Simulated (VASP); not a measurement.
# W (Fm-3m) in VASP: elastic constants with PBEsol

Aim: the elastic constants of W with PBEsol.

Program: VASP 6.6.1. These are calculated values, not measurements. Logs are shortened: lines on timing, memory, paths and dates and some standing lists are left out, and cuts for length are marked.

**1. The cell of the first run**

The structure is cubic, space group Fm-3m (No. 225). The conventional cell has a = 4.060 Å, b = 4.060 Å, c = 4.060 Å, α = 90.00°, β = 90.00°, γ = 90.00°. Within 3.8 Å of W (site symmetry m-3m) lie 12 W at 2.87 Å.

This isn't the form of W at room conditions, which is bcc.

**2. Elastic constants, PBEsol**

File INCAR:

```
SYSTEM = W
ALGO = Normal
EDIFF = 1E-8
ENCUT = 600
GGA = PS
IBRION = 6
ISIF = 3
ISMEAR = -1
LASPH = .TRUE.
LCHARG = .FALSE.
LREAL = .FALSE.
LWAVE = .FALSE.
NELM = 100
NFREE = 2
NSW = 1
POTIM = 0.015
PREC = Accurate
SIGMA = 0.05
```

File KPOINTS:

```
k-points
0
G
  8 8 8
  0 0 0
```

File POSCAR:

```
W
1.0
    0.0000000000      2.0300000000      2.0300000000
    2.0300000000      0.0000000000      2.0300000000
    2.0300000000      2.0300000000      0.0000000000
W
1
Direct
    0.0000000000      0.0000000000      0.0000000000
```

Potentials or basis: VASP PAW PBE potentials, release 64 (W_sv).

Command:

```
cat potpaw_PBE.64/W_sv/POTCAR > POTCAR
mpirun -np 1 vasp_std > vasp.out
```

OUTCAR:

```text
SYSTEM = W
   EDIFF = 1E-8
   ENCUT = 600
   GGA = PS
   IBRION = 6
   ISIF = 3
   ISMEAR = -1
   LASPH = .TRUE.
   LREAL = .FALSE.
   NELM = 100
   NFREE = 2
   NSW = 1
   POTIM = 0.015
   PREC = Accurate

 ion  position               nearest neighbor table
   1  0.000  0.000  0.000-

  LATTYP: Found a face centered cubic cell.
 ALAT       =     4.0600000000

  Lattice vectors:

 A1 = (   0.0000000000,   2.0300000000,   2.0300000000)
 A2 = (   2.0300000000,   0.0000000000,   2.0300000000)
 A3 = (   2.0300000000,   2.0300000000,   0.0000000000)

Analysis of symmetry for initial positions (statically):
=====================================================================
 Subroutine PRICEL returns:
 Original cell was already a primitive cell.

 Routine SETGRP: Setting up the symmetry group for a
 face centered cubic supercell.

 Subroutine GETGRP returns: Found 48 space group operations
 (whereof 48 operations were pure point group operations)
 out of a pool of 48 trial point group operations.

The static configuration has the point symmetry O_h .

Analysis of symmetry for dynamics (positions and initial velocities):
=====================================================================
 Subroutine PRICEL returns:
 Original cell was already a primitive cell.

 Routine SETGRP: Setting up the symmetry group for a
 face centered cubic supercell.

 Subroutine GETGRP returns: Found 48 space group operations
 (whereof 48 operations were pure point group operations)
 out of a pool of 48 trial point group operations.

The dynamic configuration has the point symmetry O_h .

 Subroutine INISYM returns: Found 48 space group operations
 (whereof 48 operations are pure point group operations),
 and found     1 'primitive' translations

----------------------------------------------------------------------------------------

                                     Primitive cell

  volume of cell :      16.7309

  direct lattice vectors                    reciprocal lattice vectors
     0.000000000  2.030000000  2.030000000    -0.246305419  0.246305419  0.246305419
     2.030000000  0.000000000  2.030000000     0.246305419 -0.246305419  0.246305419
     2.030000000  2.030000000  0.000000000     0.246305419  0.246305419 -0.246305419

  length of vectors
     2.870853532  2.870853532  2.870853532     0.426613499  0.426613499  0.426613499

  position of ions in fractional coordinates (direct lattice)
     0.000000000  0.000000000  0.000000000

  ion indices of the primitive-cell ions
   primitive index   ion index
                 1           1

----------------------------------------------------------------------------------------

 KPOINTS: k-points

Automatic generation of k-mesh.
 Grid dimensions read from file:
 generate k-points for:    8    8    8

 Generating k-lattice:

  Cartesian coordinates                     Fractional coordinates (reciprocal lattice)
    -0.030788177  0.030788177  0.030788177     0.125000000  0.000000000  0.000000000
     0.030788177 -0.030788177  0.030788177     0.000000000  0.125000000  0.000000000
     0.030788177  0.030788177 -0.030788177     0.000000000  0.000000000  0.125000000

  Length of vectors
     0.053326687  0.053326687  0.053326687

[... 77 lines left out ...]
   LORBIT       =      0    0 simple, 1 ext, 2 COOP (PROOUT), +10 PAW based schemes
   GGA     = PS    functional components
   LHFCALC =     F    Hartree Fock is set to
   AEXX    =    0.0000 exact exchange contribution
   IVDW    =     0    specifies the selected vdW correction
   LEPSILON=     F    determine dielectric tensor
   LRPA    =     F    only Hartree local field effects (RPA)
 finite differences with symmetry
 non-spin polarized calculation
  energy-cutoff  :      600.00
  volume of cell :       16.73
 maximum number of plane-waves:       568
   NGX = 11   NGY = 11   NGZ = 11

--------------------------------------- Ionic step        1  -------------------------------------------

 number of electron      14.0000002 magnetization

 Free energy of the ion-electron system (eV)
  ---------------------------------------------------
  ext. energy  EPLUGINS =         0.00000000
  ---------------------------------------------------
  free energy    TOTEN  =       -13.29964304 eV

  energy without entropy =      -13.28693540  energy(sigma->0) =      -13.29328922

------------------------ aborting loop because EDIFF is reached ----------------------------------------

  FORCE on cell =-STRESS in cart. coord.  units (eV):
  Direction    XX          YY          ZZ          XY          YZ          ZX
  --------------------------------------------------------------------------------------
  -------------------------------------------------------------------------------------
  Total       -1.2272810     -1.2272810     -1.2272810      0.0000000     -0.0000000      0.0000000
  in kB     -117.5266855   -117.5266855   -117.5266855      0.0000000     -0.0000000      0.0000000
  external PRESSURE =    -117.5266855 kB  Pullay stress =       0.0000000 kB
[... 86 lines left out ...]
  FREE ENERGIE OF THE ION-ELECTRON SYSTEM (eV)
  ---------------------------------------------------
  free  energy   TOTEN  =       -13.3185242397 eV

  energy  without entropy=      -13.3071038195  energy(sigma->0) =      -13.31281403

[... ionic steps 4 to 12 ...]

--------------------------------------- Ionic step       13  -------------------------------------------

 number of electron      14.0000001 magnetization

 E-fermi :  10.0015     XC(G=0): -13.4515

 val. band max:        9.9790797484   @ k =  -0.1250   0.1250   0.1250
 cond. band min:      10.0294846901   @ k =   0.0000   0.2500   0.0000
 fundamental gap:      0.0504049417
 Fermi energy:        10.0014914172

 k-point     1 :       0.0000    0.0000    0.0000
  band No.  band energies     occupation
      1     -63.6349      2.00000
      2     -27.3032      2.00000
      3     -27.2818      2.00000
      4     -27.2619      2.00000
      5       1.1531      2.00000
      6       9.3760      1.99999
      7       9.5017      1.99991
      8       9.6418      1.99850
      9      12.5388      0.00000
     10      12.5414      0.00000
     11      22.8564      0.00000
[... 391 lines left out ...]
--------------------------------------- Ionic step       15  -------------------------------------------

 number of electron      14.0000001 magnetization

 Free energy of the ion-electron system (eV)
  ---------------------------------------------------
  ext. energy  EPLUGINS =         0.00000000
  ---------------------------------------------------
  free energy    TOTEN  =       -13.29964266 eV

  energy without entropy =      -13.28693503  energy(sigma->0) =      -13.29328885

 E-fermi :   9.9896     XC(G=0): -13.4517

 val. band max:        9.9790018519   @ k =   0.2500   0.1250   0.0000
 cond. band min:      10.0401070782   @ k =   0.1250   0.1250   0.0000
 fundamental gap:      0.0611052263
 Fermi energy:         9.9896111305

 k-point     1 :       0.0000    0.0000    0.0000
  band No.  band energies     occupation
      1     -63.6347      2.00000
      2     -27.2824      2.00000
      3     -27.2824      2.00000
      4     -27.2824      2.00000
      5       1.1528      2.00000
      6       9.5074      1.99987
      7       9.5074      1.99987
      8       9.5074      1.99987
      9      12.5371      0.00000
     10      12.5371      0.00000
     11      22.8570      0.00000
[... 350 lines left out ...]
  FREE ENERGIE OF THE ION-ELECTRON SYSTEM (eV)
  ---------------------------------------------------
  free  energy   TOTEN  =       -13.2996426645 eV

  energy  without entropy=      -13.2869350272  energy(sigma->0) =      -13.29328885

 INTERNAL STRAIN TENSORS FROM STRAINED CELLS
 ============================================

 INTERNAL STRAIN TENSOR FOR ION    1 for displacements in x,y,z  (eV/Angst):
          X           Y           Z          XY          YZ          ZX
  --------------------------------------------------------------------------------
  x     0.00000    -0.00000     0.00000     0.00000     0.00000     0.00000
  y    -0.00000    -0.00000     0.00000    -0.00000     0.00000     0.00000
  z     0.00000     0.00000    -0.00000     0.00000     0.00000     0.00000

 INTERNAL STRAIN TENSORS FROM DISPLACED ATOMS
 ============================================

 INTERNAL STRAIN TENSOR FOR ION    1 for displacements in x,y,z  (eV/Angst):
          X           Y           Z          XY          YZ          ZX
  --------------------------------------------------------------------------------
  x     0.00000     0.00000     0.00000     0.00000     0.00000     0.00000
  y     0.00000     0.00000     0.00000     0.00000     0.00000     0.00000
  z     0.00000     0.00000     0.00000     0.00000     0.00000     0.00000

 Eigenvectors and eigenvalues of the dynamical matrix
 ----------------------------------------------------

   1 f/i=    0.000000 THz     0.000000 2PiTHz    0.000000 cm-1     0.000000 meV
             X         Y         Z           dx          dy          dz
      0.000000  0.000000  0.000000     0.983099   -0.183072    0.000000

   2 f/i=    0.000000 THz     0.000000 2PiTHz    0.000000 cm-1     0.000000 meV
             X         Y         Z           dx          dy          dz
      0.000000  0.000000  0.000000     0.000000    0.000000    1.000000

   3 f/i=    0.000000 THz     0.000000 2PiTHz    0.000000 cm-1     0.000000 meV
             X         Y         Z           dx          dy          dz
      0.000000  0.000000  0.000000     0.183072    0.983099    0.000000

--------------------------------------------------------------------------------------------------------

 ELASTIC MODULI CONTR FROM IONIC RELAXATION (kBar)
 Direction    XX          YY          ZZ          XY          YZ          ZX
 --------------------------------------------------------------------------------
 XX           0.0000      0.0000      0.0000      0.0000      0.0000      0.0000
 YY           0.0000      0.0000      0.0000      0.0000      0.0000      0.0000
 ZZ           0.0000      0.0000      0.0000      0.0000      0.0000      0.0000
 XY           0.0000      0.0000      0.0000      0.0000      0.0000      0.0000
 YZ           0.0000      0.0000      0.0000      0.0000      0.0000      0.0000
 ZX           0.0000      0.0000      0.0000      0.0000      0.0000      0.0000
 --------------------------------------------------------------------------------

 TOTAL ELASTIC MODULI (kBar)
 Direction    XX          YY          ZZ          XY          YZ          ZX
 --------------------------------------------------------------------------------
 XX         137.3859   3980.7664   3980.7664     -0.0000     -0.0000      0.0000
 YY        3980.7664    137.3859   3980.7664      0.0000      0.0000      0.0000
 ZZ        3980.7664   3980.7664    137.3859     -0.0000      0.0000      0.0000
 XY          -0.0000      0.0000     -0.0000  -1420.4160      0.0000      0.0000
 YZ          -0.0000      0.0000      0.0000      0.0000  -1420.4160      0.0000
 ZX           0.0000      0.0000      0.0000      0.0000      0.0000  -1420.4160
 --------------------------------------------------------------------------------
```

Wall time 63 s (1 thread of Intel Xeon 6975P-C (Granite Rapids), shared host); peak memory 0.19 GiB.

What came out:

```yaml
Elastic_constants_C11_C12_C44: 2, 386, -142 GPa
Voigt_bulk_modulus: 258 GPa
```

Elastic tensor in Voigt notation (GPa, in the Cartesian axes of the cell as first typed):
```
   2  386  386    0    0    0
 386    2  386    0    0    0
 386  386    2    0    0    0
   0    0    0 -142    0    0
   0    0    0    0 -142    0
   0    0    0    0    0 -142
```

Clamped-ion elastic tensor (GPa):
```
   2  386  386    0    0    0
 386    2  386    0    0    0
 386  386    2    0    0    0
   0    0    0 -142    0    0
   0    0    0    0 -142    0
   0    0    0    0    0 -142
```

Pressure term: the cell is under a tension of 11.8 GPa (a pressure of −11.8 GPa), the mean of the first three numbers on the first "in kB" line of OUTCAR. By convention, VASP's IBRION = 6 tables give the curvature of the energy in logarithmic strain, while the moduli and stability follow from the slopes of stress against strain. In a stressed cell the two differ by the pressure in the nine constants of the upper-left block (C11, C12, …, C33). So 11.8 GPa was taken from those nine, and the others, such as C44, are unchanged. That makes C11 2 GPa in place of 14, and the Voigt bulk modulus 258 GPa in place of 270. The table in the OUTCAR excerpt is as VASP printed it.

Caveat: the cell is under stress, which shifts elastic constants; the elastic tensor has a negative eigenvalue, so either the cell is unstable as it stands or the mesh is too thin; the PAW data sets were made with another functional, which shifts forces and pressure a little; spin-orbit coupling is left out, which moves the levels of the heavy elements.
